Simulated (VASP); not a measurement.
# MoWSeS3 (an interface model) in VASP: single point with PBEsol+D3(BJ)

Aim: the single point of MoWSeS3 (an interface model) with PBEsol+D3(BJ).

Program: VASP 6.6.1. These are calculated values, not measurements. Logs are shortened: lines on timing, memory, paths and dates and some standing lists are left out, and cuts for length are marked.

## 1. The cell of the first run

The cell holds layers of an interface, 6 atoms: a = 3.117 Å, b = 3.117 Å, c = 24.520 Å, α = 90.00°, β = 90.00°, γ = 120.00°.

## 2. Single point, PBEsol+D3(BJ)

Contents of INCAR:

```
SYSTEM = MoWSeS3
PREC = Accurate ; ENCUT = 400
EDIFF = 1E-6 ; ISMEAR = 0
SIGMA = 0.04 ; LREAL = .False.
LASPH = .True. ; NELM = 120
ALGO = Normal ; ISIF = 2
LWAVE = .False. ; LCHARG = .False.
LDIPOL = .True. ; IDIPOL = 3
DIPOL = 0.5 0.5 0.499 ; GGA = PS
IVDW = 12 ; NBANDS = 35
GGA_COMPAT = .False. ; NELMDL = -8
```

Contents of KPOINTS:

```
Automatic mesh
0
Gamma
  12 12 1
  0 0 0
```

Contents of POSCAR:

```
MoWSeS3
1.0
    3.1167683196      0.0000000000      0.0000000000
   -1.5583841598      2.6992005425      0.0000000000
    0.0000000000      0.0000000000     24.5200000000
S Mo W Se
3 1 1 1
Direct
    0.6666666667      0.3333333333      0.3141545086
    0.6666666667      0.3333333333      0.4414971914
    0.0000000000      0.0000000000      0.5535259584
    0.3333333333      0.6666666667      0.3779536475
    0.3333333333      0.6666666667      0.6171045390
    0.0000000000      0.0000000000      0.6880153786
```

Potentials or basis: VASP PAW PBE potentials, release 64 (S, Mo_sv, W_sv, Se).

On the command line:

```sh
> cat potpaw_PBE.64/S/POTCAR potpaw_PBE.64/Mo_sv/POTCAR potpaw_PBE.64/W_sv/POTCAR potpaw_PBE.64/Se/POTCAR > POTCAR
> mpirun -np 1 vasp_std > vasp.out
```

OUTCAR:

```text
SYSTEM = MoWSeS3
   PREC = Accurate
   ENCUT = 400
   EDIFF = 1E-6
   ISMEAR = 0
   LREAL = .False.
   LASPH = .True.
   NELM = 120
   ISIF = 2
   GGA = PS
   IVDW = 12
   NELMDL = -8
 IVDW          = 12

 ion  position               nearest neighbor table
   1  0.667  0.333  0.314-   4 2.38   4 2.38   4 2.38
   2  0.667  0.333  0.441-   4 2.38   4 2.38   4 2.38
   3  0.000  0.000  0.554-   5 2.38   5 2.38   5 2.38
   4  0.333  0.667  0.378-   2 2.38   2 2.38   2 2.38   1 2.38   1 2.38   1 2.38
   5  0.333  0.667  0.617-   3 2.38   3 2.38   3 2.38   6 2.50   6 2.50   6 2.50
   6  0.000  0.000  0.688-   5 2.50   5 2.50   5 2.50

  LATTYP: Found a hexagonal cell.
 ALAT       =     3.1167683196
 C/A-ratio  =     7.8671230857

  Lattice vectors:

 A1 = (   3.1167683196,   0.0000000000,   0.0000000000)
 A2 = (  -1.5583841598,   2.6992005425,   0.0000000000)
 A3 = (   0.0000000000,   0.0000000000,  24.5200000000)

Analysis of symmetry for initial positions (statically):
=====================================================================
 Subroutine PRICEL returns:
 Original cell was already a primitive cell.

 Routine SETGRP: Setting up the symmetry group for a
 hexagonal supercell.

 Subroutine GETGRP returns: Found  6 space group operations
 (whereof  6 operations were pure point group operations)
 out of a pool of 24 trial point group operations.

The static configuration has the point symmetry C_3v.

Analysis of symmetry for dynamics (positions and initial velocities):
=====================================================================
 Subroutine PRICEL returns:
 Original cell was already a primitive cell.

 Routine SETGRP: Setting up the symmetry group for a
 hexagonal supercell.

 Subroutine GETGRP returns: Found  6 space group operations
 (whereof  6 operations were pure point group operations)
 out of a pool of 24 trial point group operations.

The dynamic configuration has the point symmetry C_3v.

 Subroutine INISYM returns: Found  6 space group operations
 (whereof  6 operations are pure point group operations),
 and found     1 'primitive' translations

----------------------------------------------------------------------------------------

                                     Primitive cell

  volume of cell :     206.2814

  direct lattice vectors                    reciprocal lattice vectors
     3.116768320  0.000000000  0.000000000     0.320845150  0.185240034  0.000000000
    -1.558384160  2.699200542  0.000000000     0.000000000  0.370480068  0.000000000
     0.000000000  0.000000000 24.520000000     0.000000000  0.000000000  0.040783034

[... 97 lines left out ...]
   NUPDOWN=      -1.0000    fix difference up-down
   EMIN   =  10.00;   EMAX   =-10.00  energy-range for DOS
   EFERMI =   0.00;   METHOD = LEGACY
   ISMEAR =     0;   SIGMA  =   0.04  broadening in eV -4-tet -1-fermi 0-gaus
   EFERMI_NEDOS =   21; number of points for ismear=-14 and -15
   IALGO  =     38    algorithm
   IMIX   =      4    mixing-type and parameters
     AMIX     =   0.40;   BMIX     =  1.00
     AMIX_MAG =   1.60;   BMIX_MAG =  1.00
  volume/ion in A,a.u.               =      34.38       232.01
  Fermi-wavevector in a.u.,A,eV,Ry     =   1.034164  1.954286 14.551353  1.069494
  Thomas-Fermi vector in A             =   2.168445
   LORBIT       =      0    0 simple, 1 ext, 2 COOP (PROOUT), +10 PAW based schemes
   GGA     = PS    functional components
   LHFCALC =     F    Hartree Fock is set to
   AEXX    =    0.0000 exact exchange contribution
   IVDW    =    12    specifies the selected vdW correction
   LEPSILON=     F    determine dielectric tensor
   LRPA    =     F    only Hartree local field effects (RPA)
 non-spin polarized calculation
 Gauss-broadening in eV      SIGMA  =   0.04
  energy-cutoff  :      400.00
  volume of cell :      206.28
 maximum number of plane-waves:      3773
   NGX = 11   NGY = 11   NGZ = 79

 dipolmoment           0.000000      0.000000      0.000031 electrons x Angstroem

 number of electron      51.9999998 magnetization

 dipolmoment           0.000000      0.000000     -0.034605 electrons x Angstroem

 Free energy of the ion-electron system (eV)
  ---------------------------------------------------
  ext. energy  EPLUGINS =         0.00000000
  ---------------------------------------------------
  free energy    TOTEN  =       -47.50507801 eV

  energy without entropy =      -47.50507801  energy(sigma->0) =      -47.50507801

 E-fermi :   1.8462     XC(G=0):  -6.0893

 val. band max:        1.5579154040   @ k =   0.0000   0.0000   0.0000
 cond. band min:       2.5726801947   @ k =   0.1667   0.1667   0.0000
 fundamental gap:      1.0147647907
 Fermi energy:         1.8461891555

 k-point     1 :       0.0000    0.0000    0.0000
  band No.  band energies     occupation
      1     -72.7482      2.00000
      2     -59.8214      2.00000
      3     -37.1020      2.00000
      4     -36.8136      2.00000
      5     -36.8136      2.00000
      6     -34.0591      2.00000
[... 711 lines left out ...]
     34       6.8035      0.00000
     35       6.8839      0.00000

------------------------ aborting loop because EDIFF is reached ----------------------------------------

 vacuum level on the upper side and lower side of the slab       (xc-potential included)        -0.504         0.198

 Edisp (eV)   -2.05835

 E8    (eV) :    -1.3541

  FORCE on cell =-STRESS in cart. coord.  units (eV):
  Direction    XX          YY          ZZ          XY          YZ          ZX
  --------------------------------------------------------------------------------------
  -------------------------------------------------------------------------------------
  Total       2.11776     2.11776     0.02793     0.00000     0.00000     0.00000
  in kB      16.44852    16.44852     0.21695     0.00000     0.00000     0.00000
  external pressure =       11.04 kB  Pullay stress =        0.00 kB

 VOLUME and BASIS-vectors are now :
 -----------------------------------------------------------------------------
  energy-cutoff  :      400.00
  volume of cell :      206.28
      direct lattice vectors                 reciprocal lattice vectors
     3.116768320  0.000000000  0.000000000     0.320845150  0.185240034  0.000000000
    -1.558384160  2.699200542  0.000000000     0.000000000  0.370480068  0.000000000
     0.000000000  0.000000000 24.520000000     0.000000000  0.000000000  0.040783034

 POSITION                                       TOTAL-FORCE (eV/Angst)
 -----------------------------------------------------------------------------------
      1.55838      0.89973      7.70307         0.000000      0.000000     -0.002741
      1.55838      0.89973     10.82551        -0.000000     -0.000000      0.001828
      0.00000      0.00000     13.57246         0.000000     -0.000000     -0.023236
     -0.00000      1.79947      9.26742        -0.000000     -0.000000     -0.003724
     -0.00000      1.79947     15.13140        -0.000000      0.000000     -0.041361
      0.00000      0.00000     16.87014         0.000000     -0.000000      0.069235
 -----------------------------------------------------------------------------------
    total drift:                                0.000001     -0.000001      0.000036

  FREE ENERGIE OF THE ION-ELECTRON SYSTEM (eV)
  ---------------------------------------------------
  free  energy   TOTEN  =       -49.5634274561 eV

  energy  without entropy=      -49.5634274561  energy(sigma->0) =      -49.56342746

 vacuum level on the upper side and lower side of the slab         5.968         6.686
```

It took 2.6 min on 1 thread of Intel Xeon (Emerald Rapids), shared host; peak memory 0.31 GiB.

What came out:

| Item | Value |
| --- | --- |
| Free energy | -49.5634 eV |
| Largest force | 0.069 eV/Å |
| Band gap on the k mesh | 1.01 eV (least direct gap 1.72 eV) |
| Dispersion energy per atom | -0.343 eV |

Forces in eV/Å, atoms in the order of the input:
```
S    0.000  0.000 -0.003
S    0.000  0.000  0.002
S    0.000  0.000 -0.023
Mo   0.000  0.000 -0.004
W    0.000  0.000 -0.041
Se   0.000  0.000  0.069
```

Caveat: the PAW data sets were made with another functional, which shifts forces and pressure a little; spin-orbit coupling is left out, which moves the levels of the heavy elements.
